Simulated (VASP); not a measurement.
Input of a VASP 6.6.1 run:

INCAR

```
SYSTEM = Cs
ALGO = Normal
EDIFF = 1E-6
ENCUT = 400
GGA = RE
GGA_COMPAT = .FALSE.
ISIF = 2
ISMEAR = -1
ISPIN = 2
ISYM = 0
LASPH = .TRUE.
LCHARG = .FALSE.
LORBIT = 11
LREAL = .FALSE.
LWAVE = .FALSE.
MAGMOM = 1
NBANDS = 14
NELM = 200
PREC = Accurate
SIGMA = 0.01
```

Contents of KPOINTS:

```
k-points
0
G
  1 1 1
  0 0 0
```

POSCAR

```
Cs
1.0
   14.0000000000      0.0000000000      0.0000000000
    0.0000000000     14.4000000000      0.0000000000
    0.0000000000      0.0000000000     14.8000000000
Cs
1
Direct
    0.5000000000      0.5000000000      0.5000000000
```

Potentials or basis: VASP PAW PBE potentials, release 64 (Cs_sv).

Command:

```bash
$ cat potpaw_PBE.64/Cs_sv/POTCAR > POTCAR
$ mpirun -np 1 vasp_gam > vasp.out
```

(1) What does it give for the pressure?

(2) What does it give for the net moment?

## Answers

(1) 0.0 GPa.

(2) 1.00 μB per cell.

Caveat: the PAW data sets were made with another functional, which shifts forces and pressure a little.

Cost: the revPBE single point behind this took 5.8 min (wall time) on one MPI rank of Intel Xeon 8481C. The host was shared, so the time is rough.
